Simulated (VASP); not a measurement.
# Al3Ag (Pm-3m) in VASP: single point with LDA

Aim: the single point of Al3Ag with LDA.

All numbers are computed with VASP 6.6.1; they aren't measurements. Logs are shortened: lines on timing, memory, paths and dates and some standing lists are left out, and cuts for length are marked.

## Step 1: The cell of the first run

It takes space group Pm-3m (No. 221, cubic). The conventional cell has a = 4.082 Å, b = 4.082 Å, c = 4.082 Å, α = 90.00°, β = 90.00°, γ = 90.00°. Within 3.8 Å of Al (site symmetry 4/mmm) lie 8 Al at 2.89 Å and 4 Ag at 2.89 Å. Ag (site symmetry m-3m) has 12 Al at 2.89 Å within 3.8 Å.

## Step 2: Single point, LDA

Input file POSCAR:

```
Al3Ag
1.0
    4.0815130000      0.0000000000      0.0000000000
    0.0000000000      4.0815130000      0.0000000000
    0.0000000000      0.0000000000      4.0815130000
Al Ag
3 1
Direct
    0.0000000000      0.5000000000      0.5000000000
    0.5000000000      0.0000000000      0.5000000000
    0.5000000000      0.5000000000      0.0000000000
    0.0000000000      0.0000000000      0.0000000000
```

Input file INCAR.step1:

```
SYSTEM = Al3Ag
PREC     = Accurate       ! precision mode
ENCUT    = 400            ! plane-wave cutoff, eV
EDIFF    = 1E-6           ! SCF threshold, eV
ISMEAR   = 1              ! smearing method
SIGMA    = 0.1            ! smearing width, eV
LREAL    = .False.        ! projectors in reciprocal space
LASPH    = .True.         ! aspherical terms in the spheres
NELM     = 120            ! most SCF steps
ALGO     = Normal         ! electronic algorithm
ISIF     = 2              ! what is computed and relaxed
LWAVE    = .False.        ! write WAVECAR
LCHARG   = .True.         ! write CHGCAR
LMAXMIX  = 4              ! l up to which the mixer works
NBANDS   = 18             ! bands
GGA_COMPAT= .False.      
NEDOS    = 2001           ! points of the DOS
LORBIT   = 11             ! projections on sites
```

Input file KPOINTS.step1:

```
regular mesh
0
Gamma
  5 5 5
  0 0 0
```

Input file INCAR.step2:

```
SYSTEM = Al3Ag
PREC     = Accurate       ! precision mode
ENCUT    = 400            ! plane-wave cutoff, eV
EDIFF    = 1E-6           ! SCF threshold, eV
ISMEAR   = -5             ! smearing method
SIGMA    = 0.1            ! smearing width, eV
LREAL    = .False.        ! projectors in reciprocal space
LASPH    = .True.         ! aspherical terms in the spheres
NELM     = 120            ! most SCF steps
ALGO     = Normal         ! electronic algorithm
ISIF     = 2              ! what is computed and relaxed
LWAVE    = .False.        ! write WAVECAR
LCHARG   = .False.        ! write CHGCAR
LMAXMIX  = 4              ! l up to which the mixer works
LORBIT   = 11             ! projections on sites
NBANDS   = 18             ! bands
NEDOS    = 2001           ! points of the DOS
ICHARG   = 11             ! starting density
GGA_COMPAT= .False.
```

Input file KPOINTS.step2:

```
regular mesh
0
Gamma
  8 8 8
  0 0 0
```

Potentials or basis: VASP PAW LDA potentials, release 64 (Al, Ag).

On the command line:

```
$ cat potpaw_LDA.64/Al/POTCAR potpaw_LDA.64/Ag/POTCAR > POTCAR
$ cp INCAR.step1 INCAR
$ cp KPOINTS.step1 KPOINTS
$ mpirun -np 1 vasp_std > vasp.out
$ cp INCAR.step2 INCAR
$ cp KPOINTS.step2 KPOINTS
$ mpirun -np 1 vasp_std > vasp.out
```

OUTCAR:

```text
SYSTEM = Al3Ag
   PREC = Accurate
   ENCUT = 400
   EDIFF = 1E-6
   ISMEAR = -5
   LREAL = .False.
   LASPH = .True.
   NELM = 120
   ISIF = 2
   LORBIT = 11
   ICHARG = 11

 ion  position               nearest neighbor table
   1  0.000  0.500  0.500-   2 2.89   3 2.89   4 2.89   3 2.89   4 2.89   2 2.89   4 2.89   4 2.89
                             2 2.89   3 2.89   3 2.89   2 2.89
   2  0.500  0.000  0.500-   1 2.89   3 2.89   4 2.89   3 2.89   4 2.89   1 2.89   3 2.89   3 2.89
                             1 2.89   4 2.89   4 2.89   1 2.89
   3  0.500  0.500  0.000-   1 2.89   2 2.89   4 2.89   1 2.89   2 2.89   2 2.89   4 2.89   2 2.89
                             1 2.89   4 2.89   1 2.89   4 2.89
   4  0.000  0.000  0.000-   1 2.89   2 2.89   3 2.89   1 2.89   2 2.89   1 2.89   3 2.89   1 2.89
                             2 2.89   3 2.89   2 2.89   3 2.89

  LATTYP: Found a simple cubic cell.
 ALAT       =     4.0815130000

  Lattice vectors:

 A1 = (   4.0815130000,   0.0000000000,   0.0000000000)
 A2 = (   0.0000000000,   4.0815130000,   0.0000000000)
 A3 = (   0.0000000000,   0.0000000000,   4.0815130000)

Analysis of symmetry for initial positions (statically):
=====================================================================
 Subroutine PRICEL returns:
 Original cell was already a primitive cell.

 Routine SETGRP: Setting up the symmetry group for a
 simple cubic supercell.

 Subroutine GETGRP returns: Found 48 space group operations
 (whereof 48 operations were pure point group operations)
 out of a pool of 48 trial point group operations.

The static configuration has the point symmetry O_h .

Analysis of symmetry for dynamics (positions and initial velocities):
=====================================================================
 Subroutine PRICEL returns:
 Original cell was already a primitive cell.

 Routine SETGRP: Setting up the symmetry group for a
 simple cubic supercell.

 Subroutine GETGRP returns: Found 48 space group operations
 (whereof 48 operations were pure point group operations)
 out of a pool of 48 trial point group operations.

The dynamic configuration has the point symmetry O_h .

 Subroutine INISYM returns: Found 48 space group operations
 (whereof 48 operations are pure point group operations),
 and found     1 'primitive' translations

----------------------------------------------------------------------------------------

                                     Primitive cell

  volume of cell :      67.9929

  direct lattice vectors                    reciprocal lattice vectors
     4.081513000  0.000000000  0.000000000     0.245007182  0.000000000  0.000000000
     0.000000000  4.081513000  0.000000000     0.000000000  0.245007182  0.000000000
     0.000000000  0.000000000  4.081513000     0.000000000  0.000000000  0.245007182

  length of vectors
     4.081513000  4.081513000  4.081513000     0.245007182  0.245007182  0.245007182

  position of ions in fractional coordinates (direct lattice)
     0.000000000  0.500000000  0.500000000
     0.500000000  0.000000000  0.500000000
     0.500000000  0.500000000  0.000000000
     0.000000000  0.000000000  0.000000000

  ion indices of the primitive-cell ions
   primitive index   ion index
                 1           1
                 2           2
                 3           3
                 4           4

----------------------------------------------------------------------------------------

 KPOINTS: regular mesh

Automatic generation of k-mesh.
 Grid dimensions read from file:
 generate k-points for:    8    8    8

 Generating k-lattice:

  Cartesian coordinates                     Fractional coordinates (reciprocal lattice)
     0.030625898  0.000000000  0.000000000     0.125000000  0.000000000  0.000000000
     0.000000000  0.030625898  0.000000000     0.000000000  0.125000000  0.000000000
     0.000000000  0.000000000  0.030625898     0.000000000  0.000000000  0.125000000

  Length of vectors
     0.030625898  0.030625898  0.030625898

  Shift w.r.t. Gamma in fractional coordinates (k-lattice)
     0.000000000  0.000000000  0.000000000

 TETIRR: Found    250 inequivalent tetrahedra from     3072

 Subroutine IBZKPT returns following result:
 ===========================================

 Found     35 irreducible k-points:

 Following reciprocal coordinates:
            Coordinates               Weight
  0.000000  0.000000  0.000000      1.000000
  0.125000  0.000000  0.000000      6.000000
  0.250000  0.000000  0.000000      6.000000
  0.375000  0.000000  0.000000      6.000000
  0.500000  0.000000  0.000000      3.000000
  0.125000  0.125000  0.000000     12.000000
[... 16 lines left out ...]
  0.375000  0.375000  0.125000     24.000000
  0.500000  0.375000  0.125000     24.000000
 [... further k-points ...]
   k-points           NKPTS =     35   k-points in BZ     NKDIM =     35   number of bands    NBANDS=     18
   number of dos      NEDOS =   2001   number of ions     NIONS =      4
   total plane-waves  NPLWV =  21952
   dimension x,y,z NGX =    28 NGY =   28 NGZ =   28
   dimension x,y,z NGXF=    56 NGYF=   56 NGZF=   56
   ions per type =               3   1
   NGX,Y,Z   is equivalent  to a cutoff of  11.40, 11.40, 11.40 a.u.
   NGXF,Y,Z  is equivalent  to a cutoff of  22.81, 22.81, 22.81 a.u.
 SYSTEM =  Al3Ag
   PREC   = accura    normal or accurate (medium, high low for compatibility)
   ISTART =      0    job   : 0-new  1-cont  2-samecut
   ICHARG =     11    charge: 1-file 2-atom 10-const
   ISPIN  =      1    spin polarized calculation?
   LNONCOLLINEAR =      F non collinear calculations
   LSORBIT =      F    spin-orbit coupling
   LASPH  =      T    aspherical Exc in radial PAW
   ENCUT  =  400.0 eV  29.40 Ry    5.42 a.u.   6.66  6.66  6.66*2*pi/ulx,y,z
   NELM   =    120;   NELMIN=  2; NELMDL=  0     # of ELM steps
   EDIFF  = 0.1E-05   stopping-criterion for ELM
   LREAL  =      F    real-space projection
   EDIFFG = 0.1E-04   stopping-criterion for IOM
   NSW    =      0    number of steps for IOM
   IBRION =     -1    ionic relax: 0-MD 1-quasi-New 2-CG
   NFREE  =      0    steps in history (QN), initial steepest desc. (CG)
   ISIF   =      2    stress and relaxation
   ISYM   =      2    0-nonsym 1-usesym 2-fastsym
   POTIM  = 0.5000    time-step for ionic-motion
   TEBEG  =    0.0;   TEEND  =   0.0 temperature during run
   PSTRESS=    0.0 pullay stress
   NELECT =      20.0000    total number of electrons
   NUPDOWN=      -1.0000    fix difference up-down
   EMIN   =  10.00;   EMAX   =-10.00  energy-range for DOS
   EFERMI =   0.00;   METHOD = LEGACY
   ISMEAR =    -5;   SIGMA  =   0.10  broadening in eV -4-tet -1-fermi 0-gaus
   EFERMI_NEDOS =   21; number of points for ismear=-14 and -15
   IALGO  =     38    algorithm
   IMIX   =      4    mixing-type and parameters
     AMIX     =   0.40;   BMIX     =  1.00
     AMIX_MAG =   1.60;   BMIX_MAG =  1.00
  volume/ion in A,a.u.               =      17.00       114.71
  Fermi-wavevector in a.u.,A,eV,Ry     =   1.088755  2.057449 16.128186  1.185388
  Thomas-Fermi vector in A             =   2.224944
   LORBIT       =     11    0 simple, 1 ext, 2 COOP (PROOUT), +10 PAW based schemes
   GGA     = CA    functional components
   LHFCALC =     F    Hartree Fock is set to
   AEXX    =    0.0000 exact exchange contribution
   IVDW    =     0    specifies the selected vdW correction
   LEPSILON=     F    determine dielectric tensor
   LRPA    =     F    only Hartree local field effects (RPA)
 non-spin polarized calculation
 Fermi weights with tetrahedron method with Bloechl corrections
  energy-cutoff  :      400.00
  volume of cell :       67.99
 maximum number of plane-waves:      1258
 NGX is ok and might be reduce to    28

 number of electron      19.9999998 magnetization

 Free energy of the ion-electron system (eV)
  ---------------------------------------------------
  ext. energy  EPLUGINS =         0.00000000
  ---------------------------------------------------
  free energy    TOTEN  =       -16.21281963 eV

  energy without entropy =      -16.21281963  energy(sigma->0) =      -16.21281963

 E-fermi :   8.0676     XC(G=0): -10.8258

 val. band max:        8.3844998798   @ k =   0.2500   0.2500   0.2500
 cond. band min:       7.8237563311   @ k =   0.5000   0.3750   0.3750
 fundamental gap:     -0.5607435488
 Fermi energy:         8.0676329707

 k-point     1 :       0.0000    0.0000    0.0000
  band No.  band energies     occupation
      1      -2.5631      2.00000
      2       1.8428      2.00000
      3       1.8428      2.00000
      4       2.5326      2.00000
      5       2.5326      2.00000
      6       2.5326      2.00000
[... 10 lines left out ...]
     17      15.0465      0.00000
     18      15.0473      0.00000

 k-point     2 :       0.1250    0.0000    0.0000
  band No.  band energies     occupation
      1      -2.4209      2.00000
      2       1.8160      2.00000
      3       1.8686      2.00000
      4       2.4712      2.00000
      5       2.4712      2.00000
      6       2.5375      2.00000
[... 10 lines left out ...]
     17      14.3156      0.00000
     18      14.3156      0.00000

 k-point     3 :       0.2500    0.0000    0.0000
  band No.  band energies     occupation
      1      -1.9983      2.00000
      2       1.5554      2.00000
      3       1.9323      2.00000
      4       2.3386      2.00000
      5       2.3386      2.00000
      6       2.5494      2.00000
[... 412 lines left out ...]
 k-point    23 :       0.3750    0.3750    0.1250
  band No.  band energies     occupation
      1      -0.1155      2.00000
      2       1.3299      2.00000
      3       1.7378      2.00000
      4       2.1153      2.00000
      5       2.3723      2.00000
      6       2.4088      2.00000
[... 10 lines left out ...]
     17      14.8049      0.00000
     18      15.7596      0.00000

 k-point    24 :       0.5000    0.3750    0.1250
  band No.  band energies     occupation
      1       0.3187      2.00000
      2       1.1079      2.00000
      3       1.7738      2.00000
      4       2.0636      2.00000
      5       2.4093      2.00000
      6       2.5122      2.00000
[... 10 lines left out ...]
     17      15.4487      0.00000
     18      15.8718      0.00000

 [... further k-points ...]

------------------------ aborting loop because EDIFF is reached ----------------------------------------

  FORCE on cell =-STRESS in cart. coord.  units (eV):
  Direction    XX          YY          ZZ          XY          YZ          ZX
  --------------------------------------------------------------------------------------
  -------------------------------------------------------------------------------------
  Total       -2.0823735     -2.0823735     -2.0823735     -0.0000000     -0.0000000      0.0000000
  in kB      -49.0688262    -49.0688262    -49.0688262     -0.0000000     -0.0000000      0.0000000
  external PRESSURE =     -49.0688262 kB  Pullay stress =       0.0000000 kB

 VOLUME and BASIS-vectors are now :
 -----------------------------------------------------------------------------
  energy-cutoff  :      400.00
  volume of cell :       67.99
      direct lattice vectors                 reciprocal lattice vectors
     4.081513000  0.000000000  0.000000000     0.245007182  0.000000000  0.000000000
     0.000000000  4.081513000  0.000000000     0.000000000  0.245007182  0.000000000
     0.000000000  0.000000000  4.081513000     0.000000000  0.000000000  0.245007182

 POSITION                                       TOTAL-FORCE (eV/Angst)
 -----------------------------------------------------------------------------------
      0.00000      2.04076      2.04076         0.000000      0.000000      0.000000
      2.04076      0.00000      2.04076         0.000000      0.000000      0.000000
      2.04076      2.04076      0.00000         0.000000      0.000000      0.000000
      0.00000      0.00000      0.00000         0.000000      0.000000      0.000000
 -----------------------------------------------------------------------------------
    total drift:                               -0.000000     -0.000000     -0.000000

  FREE ENERGIE OF THE ION-ELECTRON SYSTEM (eV)
  ---------------------------------------------------
  free  energy   TOTEN  =       -16.2128196263 eV

  energy  without entropy=      -16.2128196263  energy(sigma->0) =      -16.21281963

 total charge

# of ion       s       p       d       tot
------------------------------------------
    1        0.432   0.332   0.000   0.764
    2        0.432   0.332   0.000   0.764
    3        0.432   0.332   0.000   0.764
    4        0.500   0.401   9.083   9.984
--------------------------------------------------
tot          1.796   1.398   9.083  12.278
```

It took 18 s on 1 thread of Intel Xeon 8481C, shared host; peak memory 0.15 GiB.

Results:

```yaml
Valence_electrons_inside_the_program's_atomic_spheres: Al 0.76; Ag 9.98
```
